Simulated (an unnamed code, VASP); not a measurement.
**One calculation of NbPdSe4, two programs**

```
Nb Pd Se
1.0
     3.60735    0.00000    0.00000
    -1.80368    3.12406    0.00000
     0.00000    0.00000   13.23476
Nb Pd Se
1 1 4
Direct
  0.00000 0.00000 0.50000
  0.00000 0.00000 0.00000
  0.33333 0.66667 0.89518
  0.33333 0.66667 0.37786
  0.66667 0.33333 0.62214
  0.66667 0.33333 0.10482
```

Change from the starting cell: species swapped into the ZrTaTe4 type (P-3m1, No. 164).

Alike in both runs: functional PBE; k mesh 12 × 12 × 4; occupations gaussian, width 0.1 eV; no spin polarisation.

The unnamed code relaxed the structure, and its values are those at the end. VASP's run is a single point on that final structure, the one shown.

```csv
,VASP,unnamed code
version,VASP 6.6.1,unnamed code
potentials or method,"VASP PAW PBE potentials, release 64 (Nb_sv, Pd, Se)","scalar-relativistic, plane waves, PAW"
plane-wave cutoff (eV),520,420
valence electrons in the cell,47,95
```

```tsv
	VASP	unnamed code	unnamed code less VASP
gap on the k mesh at the Fermi level (eV)	none	none	-
pressure (GPa)	0.0	0.0	+0.01
```

A gap of «none» marks a metal or a gap that the smearing closes. VASP's potentials hold 47 valence electrons a cell and the unnamed code's 95, so a difference there can come from the potentials and not from the codes.

Time and hardware:

- unnamed code: 176 s of wall time on 1 thread of an AMD EPYC 7R43 (Zen 3), started by `dft run input.yaml --threads 1 --pin off --max-ram 2560MiB --backend cpu --events-out ev --progress --plain --runs-dir out`.

Each time is that of a single run on a host shared with other jobs, which can slow it. The unnamed code's time covers its whole relaxation, of 7 steps. The unnamed code was a development build. These times show the scale of the cost.
